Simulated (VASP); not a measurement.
The system is ZrS2.

```
Zr S
1.0
     3.69138    0.00000    0.00000
    -1.84569    3.19683    0.00000
     0.00000    0.00000    6.04108
Zr S
1 2
Direct
  0.00000 0.00000 0.00000
  0.33333 0.66667 0.23791
  0.66667 0.33333 0.76209
```

Base run:

- Program: VASP 6.6.1
- Functional: PBEsol
- Potentials or basis: VASP PAW PBE potentials, release 64 (Zr_sv, S)
- Cutoff: 500 eV
- k mesh: 8 × 8 × 5
- Occupations: fermi-dirac, width 0.05 eV
- Spin: no spin polarisation

Its results: band gap on the k mesh 0.99 eV (least direct gap 1.59 eV); pressure -2.5 GPa; largest force 0.135 eV/Å.

**Question.** The run is repeated on the same cell with these changes: functional from PBEsol to r2SCAN; cutoff from 500 eV to 550 eV. What comes out?

**Answer.** Band gap on the k mesh 1.36 eV (least direct gap 1.96 eV); pressure 0.0 GPa; largest force 0.018 eV/Å.

Caveats: the PAW data sets were made with another functional, which shifts forces and pressure a little; this functional lacks dispersion, which binds layers or chains, so the pressure and a relaxed spacing across them are unreliable (at least some runs).

A k mesh can miss the band edges.

Wall-clock times with 3 atoms in the input: PBEsol single point, 52 s; r2SCAN single point, 3.1 min. They ran on one MPI rank of Intel Xeon Platinum 8259CL (Skylake/Cascade Lake). Launch command: `mpirun -np 1 vasp_std > vasp.out`. This isn't a like-for-like benchmark. The hosts were shared, so the times are rough.
